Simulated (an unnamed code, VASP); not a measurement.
## Two plane-wave programs on Si

INCAR

```
SYSTEM = Si
PREC = Accurate
ENCUT = 600
EDIFF = 1E-7
ISMEAR = 0
SIGMA = 0.1
LREAL = .FALSE.
LASPH = .TRUE.
NELM = 80
ALGO = Normal
ISIF = 3
LWAVE = .FALSE.
LCHARG = .FALSE.
GGA = PE
IBRION = 2
NSW = 90
EDIFFG = -0.04
```

File KPOINTS:

```
regular mesh
0
G
  6 6 2
  0 0 0
```

File POSCAR:

```
Si
1.0
    3.3297062898      0.0000000000      0.0000000000
   -1.6648531449      2.8836102341      0.0000000000
    0.0000000000      0.0000000000      9.1533265574
Si
4
Direct
    0.0000000000      0.0000000000      0.0000000000
    0.0000000000      0.0000000000      0.5000000000
    0.3333333333      0.6666666667      0.0050000000
    0.6666666667      0.3333333333      0.5050000000
```

Input for the unnamed code:

```yaml
crystal:
  lattice:
    - [3.3297062898, 0.0, 0.0]
    - [-1.6648531449, 2.8836102341, 0.0]
    - [0.0, 0.0, 9.1533265574]
  atoms:
    - { symbol: Si, position: [0.0, 0.0, 0.0] }
    - { symbol: Si, position: [0.0, 0.0, 0.5] }
    - { symbol: Si, position: [0.3333333333, 0.6666666667, 0.005] }
    - { symbol: Si, position: [0.6666666667, 0.3333333333, 0.505] }
basis:
  ecutwfc: 420
kpoints:
  mp_grid: { grid: [6, 6, 2] }
hamiltonian:
  xc: pbe
scf:
  occupations: { method: gaussian, width: 0.1 }
  lower_state_search: "off"
output:
  forces: true
  stress: true
  eigenvalues: true
relax:
  adjacent_minimum: "off"
  f_tol: 0.04
  max_steps: 70
  cell: { stress_tol: 0.4 }
```

Alike in both runs: task relaxation of cell and atoms; functional PBE; k mesh 6 × 6 × 2; occupations gaussian, width 0.1 eV; no spin polarisation.

|  | VASP | unnamed code |
| --- | --- | --- |
| version | VASP 6.6.1 | unnamed code |
| potentials or method | VASP PAW PBE potentials, release 64 (Si), cutoff 600 eV | scalar-relativistic, plane waves, PAW |
| valence electrons in the cell | 16 | 16 |

|  | VASP | unnamed code | unnamed code less VASP |
| --- | --- | --- | --- |
| gap on the k mesh at the Fermi level, each at its own relaxed structure (eV) | none | none | - |
| relaxed volume (Å³/atom) | 16.27 | 16.30 | +0.032 |
| relaxed cell length with the largest relative difference (Å) | 5.851 | 5.855 | +0.0047 |

A gap of «none» marks a metal or a gap that the smearing closes.

The k mesh is coarse, so the values compare programs but aren't converged. Noted on VASP's run: the volume moved by over 15 %.
